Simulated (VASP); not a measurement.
Write the native input for VASP 6.6.1 that does the following.

| Quantity | Value |
| --- | --- |
| Task | single point |
| Functional | PBEsol |
| Dispersion | D4 |
| Potentials or basis | VASP PAW PBE potentials, release 64 (Mg, S) |
| Cutoff | 600 eV |
| k mesh | 4 × 4 × 2 |
| Occupations | gaussian, width 0.01 eV |
| Spin | no spin polarisation |
| Dipole correction | no |
| Further INCAR settings | ALGO = Normal; EDIFF = 1e-06; NBANDS = 16 |

The structure of MgS lies in POSCAR:

```
MgS
1.0
    4.0346220000      0.0000000000      0.0000000000
   -2.0173110000      3.4940850000      0.0000000000
    0.0000000000      0.0000000000      6.4322940000
Mg S
2 2
Direct
    0.6569245971      0.3269425511      0.4970157700
    0.3448687498      0.6610102725      0.9981371954
    0.3332166288      0.6837181521      0.3753780951
    0.6654238675      0.3254148930      0.8803483756
```

One way to write it, as run:

INCAR

```
SYSTEM = MgS
PREC = Accurate
ENCUT = 600
EDIFF = 1E-6
ISMEAR = 0
SIGMA = 0.01
LREAL = .FALSE.
LASPH = .TRUE.
NELM = 120
ALGO = Normal
ISIF = 2
LWAVE = .FALSE.
LCHARG = .FALSE.
GGA = PS
IVDW = 13
NBANDS = 16
GGA_COMPAT = .FALSE.
```

KPOINTS

```
Automatic mesh
0
G
  4 4 2
  0 0 0
```

Potentials or basis: VASP PAW PBE potentials, release 64 (Mg, S).

Command:

```bash
$ cat potpaw_PBE.64/Mg/POTCAR potpaw_PBE.64/S/POTCAR > POTCAR
$ mpirun -np 1 vasp_std > vasp.out
```

Results of the run:

- Pressure: -1.1 GPa
- Largest force: 0.555 eV/Å
- Band gap on the k mesh: 3.28 eV
- Dispersion energy per atom: -0.132 eV

Caveat: the k points lie up to 0.49 Å⁻¹ apart; the PAW data sets were made with another functional, which shifts forces and pressure a little.

It took 20 s on 1 thread of Intel(R) Xeon(R) Processor (Emerald Rapids), with other jobs on the host, peak memory 0.24 GiB.
